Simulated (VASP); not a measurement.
A run of VASP 6.6.1:

The input INCAR:

```
SYSTEM = InAs
PREC = Accurate
ENCUT = 400
EDIFF = 1E-6
ISMEAR = 0
SIGMA = 0.03
LREAL = .FALSE.
LASPH = .TRUE.
NELM = 120
ALGO = Normal
ISIF = 2
LWAVE = .FALSE.
LCHARG = .FALSE.
NBANDS = 96
GGA_COMPAT = .FALSE.
```

KPOINTS

```
Automatic mesh
0
G
  9 9 1
  0 0 0
```

The input POSCAR:

```
InAs
1.0
    4.2609599347      0.0000000000      0.0000000000
   -2.1304799674      3.6900995480      0.0000000000
    0.0000000000      0.0000000000     31.3115338673
In As
9 9
Direct
    0.0000000000      0.0000000000     -0.0000000175
    0.3333333333      0.6666666667      0.1111110936
    0.6666666667      0.3333333333      0.2222222047
    0.0000000000      0.0000000000      0.3333333158
    0.3333333333      0.6666666667      0.4444444269
    0.6666666667      0.3333333333      0.5555555380
    0.0000000000      0.0000000000      0.6666666491
    0.3333333333      0.6666666667      0.7777777602
    0.6666666667      0.3333333333      0.8888888713
    0.0000000000      0.0000000000      0.0833333114
    0.3333333333      0.6666666667      0.1944444225
    0.6666666667      0.3333333333      0.3055555337
    0.0000000000      0.0000000000      0.4166666448
    0.3333333333      0.6666666667      0.5277777559
    0.6666666667      0.3333333333      0.6388888670
    0.0000000000      0.0000000000      0.7499999781
    0.3333333333      0.6666666667      0.8611110892
    0.6666666667      0.3333333333      0.9722222003
```

Potentials or basis: VASP PAW LDA potentials, release 64 (In_d, As).

Run with:

```console
$ cat potpaw_LDA.64/In_d/POTCAR potpaw_LDA.64/As/POTCAR > POTCAR
$ mpirun -np 1 vasp_std > vasp.out
```

Hardware: 1 thread of Oxide Virtual Turin-like Processor, on a shared host.

Estimate the wall time of this run.

Run time: 15 min on 1 thread of Oxide Virtual Turin-like Processor (shared host), peak memory 0.44 GiB. Counts: scf iterations 16, k points 12.
